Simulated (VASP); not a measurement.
Wanted: the native input for a VASP 6.6.1 run.

```yaml
Task: single point
Functional: LDA
Potentials_or_basis: VASP PAW LDA potentials, release 64 (Al, Co, Ru_pv)
Cutoff: 520 eV
k_mesh: 12 × 12 × 6
Occupations: gaussian, width 0.1 eV
Spin: no spin polarisation
Dipole_correction: no
Further_INCAR_settings: ALGO = Fast; EDIFF = 1e-07; NBANDS = 30
```

The structure of Al3Co2Ru lies in POSCAR:

```
Al3Co2Ru
1.0
    2.9139124931      0.0000000000      0.0000000000
    0.0000000000      2.9139124931      0.0000000000
    0.0000000000      0.0000000000      8.7060118323
Al Co Ru
3 2 1
Direct
    0.0000000000      0.0000000000      0.8259563453
    0.0000000000      0.0000000000      0.1740436547
    0.0000000000      0.0000000000      0.5000000000
    0.5000000000      0.5000000000      0.3396694641
    0.5000000000      0.5000000000      0.6603305359
    0.5000000000      0.5000000000      0.0000000000
```

These files were run (other wordings do the same):

INCAR

```
ALGO = Fast
EDIFF = 1E-7
ENCUT = 520
ISIF = 2
ISMEAR = 0
LASPH = True
LCHARG = False
LREAL = False
LWAVE = False
NBANDS = 30
NELM = 80
PREC = Accurate
SIGMA = 0.1
```

KPOINTS

```
k-points
0
Gamma
  12 12 6
```

Potentials or basis: VASP PAW LDA potentials, release 64 (Al, Co, Ru_pv).

Run with:

```bash
$ cat potpaw_LDA.64/Al/POTCAR potpaw_LDA.64/Co/POTCAR potpaw_LDA.64/Ru_pv/POTCAR > POTCAR
$ mpirun -np 1 vasp_std > vasp.out
```

Results of the run:

```yaml
Pressure: -10.5 GPa
Largest_force: 0.028 eV/Å
Band_gap_on_the_k_mesh: zero (an odd number of electrons rules out a gap without spin polarisation)
```

Caveat: the cell stands under tension; the run has no spin polarisation.

Wall time 3.9 min on 1 thread of Intel(R) Xeon(R) Platinum 8488C (Sapphire Rapids), with other jobs on the host, peak memory 0.34 GiB.
